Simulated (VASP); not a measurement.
Write the native input for VASP 6.6.1 that does the following.

```yaml
Task: single point
Functional: PBE
Potentials_or_basis: VASP PAW PBE potentials, release 64 (Li_sv, H)
Cutoff: 800 eV
k_mesh: 34 × 34 × 34
Occupations: tetrahedron, width 0.03 eV
Spin: no spin polarisation
Tolerance_level: tight
Purpose: density of states
K_density: 9 × 9 × 9
Further_INCAR_settings: ALGO = Normal; EDIFF = 1e-06; NBANDS = 18
```

The system is LiH.

```
Li H
1.0
     0.00000    2.03675    2.03675
     2.03675    0.00000    2.03675
     2.03675    2.03675    0.00000
Li H
1 1
Direct
  0.00000 0.00000 0.00000
  0.50000 0.50000 0.50000
```

These files were run (other wordings do the same):

POSCAR

```
LiH
1.0
    0.0000000000      2.0367500000      2.0367500000
    2.0367500000      0.0000000000      2.0367500000
    2.0367500000      2.0367500000      0.0000000000
Li H
1 1
Direct
    0.0000000000      0.0000000000      0.0000000000
    0.5000000000      0.5000000000      0.5000000000
```

INCAR.step1

```
SYSTEM = LiH
ALGO = Normal ; EDIFF = 1E-6
EFERMI = MIDGAP ; ENCUT = 800
GGA = PE ; GGA_COMPAT = .FALSE.
ISMEAR = 0 ; LASPH = .TRUE.
LCHARG = .TRUE. ; LREAL = .FALSE.
LWAVE = .FALSE. ; NBANDS = 18
NELM = 120 ; PREC = Accurate
SIGMA = 0.03
```

KPOINTS.step1

```
k-points
0
Gamma
  9 9 9
```

INCAR.step2

```
SYSTEM = LiH
ALGO = Normal ; EDIFF = 1E-6
EFERMI = MIDGAP ; EMAX = 9.454
EMIN = -15.546 ; ENCUT = 800
GGA = PE ; GGA_COMPAT = .FALSE.
ICHARG = 11 ; ISMEAR = -5
LASPH = .TRUE. ; LCHARG = .FALSE.
LORBIT = 11 ; LREAL = .FALSE.
LWAVE = .FALSE. ; NBANDS = 18
NEDOS = 4001 ; NELM = 120
PREC = Accurate
```

KPOINTS.step2

```
Automatic mesh
0
Gamma
  34 34 34
  0 0 0
```

Potentials or basis: VASP PAW PBE potentials, release 64 (Li_sv, H).

Launch:

```bash
$ cat potpaw_PBE.64/Li_sv/POTCAR potpaw_PBE.64/H/POTCAR > POTCAR
$ cp INCAR.step1 INCAR
$ cp KPOINTS.step1 KPOINTS
$ mpirun -np 1 vasp_std > vasp.out
$ cp INCAR.step2 INCAR
$ cp KPOINTS.step2 KPOINTS
$ mpirun -np 1 vasp_std > vasp.out
```

Results of the run:

The band gap on the k mesh is 3.02 eV and the valence electrons inside the program's atomic spheres are Li 2.08; H 0.54.

Run time: 2.3 min on 1 thread of Intel(R) Xeon(R) 6975P-C (Granite Rapids) (shared host), peak memory 0.5 GiB.
